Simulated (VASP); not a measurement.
Pt, 1 atom in the cell. The structure is cubic, space group Fm-3m (No. 225). The conventional cell has a = 3.922 Å, b = 3.922 Å, c = 3.922 Å, α = 90.00°, β = 90.00°, γ = 90.00°. Pt (site symmetry m-3m) has 12 Pt at 2.77 Å within 3.7 Å. 

- Program: VASP 6.6.1
- Task: relaxation of cell and atoms
- Functional: LDA
- Potentials or basis: VASP PAW LDA potentials, release 64 (Pt)
- Cutoff: 500 eV
- k mesh: 18 × 18 × 18
- Occupations: gaussian, width 0.1 eV
- Spin: no spin polarisation
- Dipole correction: no
- Further INCAR settings: ALGO = Normal; EDIFF = 1e-07; IBRION = 2; EDIFFG = -0.002; NSW = 100; ISIF = 3

Potentials or basis: VASP PAW LDA potentials, release 64 (Pt).

Launch:

```bash
$ cat potpaw_LDA.64/Pt/POTCAR > POTCAR
$ mpirun -np 1 vasp_std > vasp.out
```

Hardware: 1 thread of Intel Xeon 8481C (shared host).

Q: How long does it take, and how much memory?

A: It took 42 s on 1 thread of Intel Xeon 8481C, with other jobs on the host, peak memory 0.15 GiB. Counts: scf iterations 30, k points 195, ion steps 4.
